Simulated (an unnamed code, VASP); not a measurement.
**Sn: VASP beside the unnamed code**

The input INCAR:

```
PREC = Accurate
ENCUT = 520
EDIFF = 1E-7
ISMEAR = 0
SIGMA = 0.15
LREAL = F
LASPH = T
NELM = 60
ALGO = Fast
ISIF = 2
LWAVE = F
LCHARG = T
GGA = PS
LELF = T
LVHAR = T
NBANDS = 13
```

File KPOINTS:

```
regular mesh
0
Gamma
  20 20 20
```

Contents of POSCAR:

```
Sn
1.0
   -1.6833755250      1.7311583250      2.3968005500
    1.6833755250     -1.7311583250      2.3968005500
    1.6833755250      1.7311583250     -2.3968005500
Sn
1
Direct
    0.0000000000      0.0000000000      0.0000000000
```

Input for the unnamed code:

```yaml
crystal:
  lattice:
    - [-1.683375525, 1.731158325, 2.39680055]
    - [1.683375525, -1.731158325, 2.39680055]
    - [1.683375525, 1.731158325, -2.39680055]
  atoms:
    - { symbol: Sn, position: [0.0, 0.0, 0.0] }
basis:
  ecutwfc: 420
kpoints:
  mp_grid: { grid: [20, 20, 20] }
hamiltonian:
  xc: pbesol
scf:
  occupations: { method: gaussian, width: 0.15 }
output:
  forces: true
  stress: true
  eigenvalues: true
```

Change from the starting cell: strain -0.025 along x and y, +0.025 along z, atoms carried along.

Alike in both runs: task single point; functional PBEsol; k mesh 20 × 20 × 20; occupations gaussian, width 0.15 eV; no spin polarisation.

|  | VASP | unnamed code |
| --- | --- | --- |
| version | VASP 6.6.1 | unnamed code |
| potentials or method | VASP PAW PBE potentials, release 64 (Sn_d) | scalar-relativistic, plane waves, PAW |
| plane-wave cutoff (eV) | 520 | 420 |
| valence electrons in the cell | 14 | 14 |

|  | VASP | unnamed code | unnamed code less VASP |
| --- | --- | --- | --- |
| gap on the k mesh at the Fermi level (eV) | none | none | - |
| pressure (GPa) | -2.5 | -2.5 | +0.04 |
| traceless stress, the component that is largest in VASP (GPa) | 0.29 | 0.29 | +0.001 |

VASP's potentials were made for PBE, not for PBEsol. A gap of «none» marks a metal or a gap that the smearing closes.

How long it took:

- unnamed code: 20 s of wall time on 1 thread of an Arm Neoverse V1, started by `dft run input.yaml --threads 1 --pin off --max-ram 2560MiB --backend cpu --events-out ev --progress --plain --runs-dir out`.

Each time is that of a single run on a shared host, so it is rough. A run may also have computed things that aren't shown. The unnamed code was a development build.
